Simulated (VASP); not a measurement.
A run of VASP 6.6.1 is set up as follows.

File INCAR:

```
SYSTEM = RbCl
  PREC = Accurate
  ENCUT = 400
  EDIFF = 1E-8
  ISMEAR = -1
  SIGMA = 0.03
  LREAL = .FALSE.
  LASPH = .TRUE.
  NELM = 120
  ALGO = Normal
  ISIF = 2
  LWAVE = .FALSE.
  LCHARG = .FALSE.
  GGA = PE
  LEFG = .TRUE.
  NBANDS = 15
  GGA_COMPAT = .FALSE.
```

Contents of KPOINTS:

```
regular mesh
0
G
  6 6 6
  0 0 0
```

POSCAR

```
RbCl
1.0
    0.0000000000      3.2956827511      3.2956827511
    3.2956827511      0.0000000000      3.2956827511
    3.2956827511      3.2956827511      0.0000000000
Rb Cl
1 1
Direct
    0.0000000000      0.0000000000      0.0000000000
    0.5000000000      0.5000000000      0.5000000000
```

Potentials or basis: VASP PAW PBE potentials, release 64 (Rb_sv, Cl).

The run is started by

```sh
$ cat potpaw_PBE.64/Rb_sv/POTCAR potpaw_PBE.64/Cl/POTCAR > POTCAR
$ mpirun -np 1 vasp_std > vasp.out
```

(1) What does it give for the pressure?

(2) Estimate the band gap on the k mesh.

## Answers

(1) 0.8 GPa.

(2) 4.98 eV.

Time and hardware: the VASP run behind this (2 atoms in its input) needed 27 s of wall time on one MPI rank of Intel Xeon 8259CL. The host was shared with other jobs, which can slow a run.
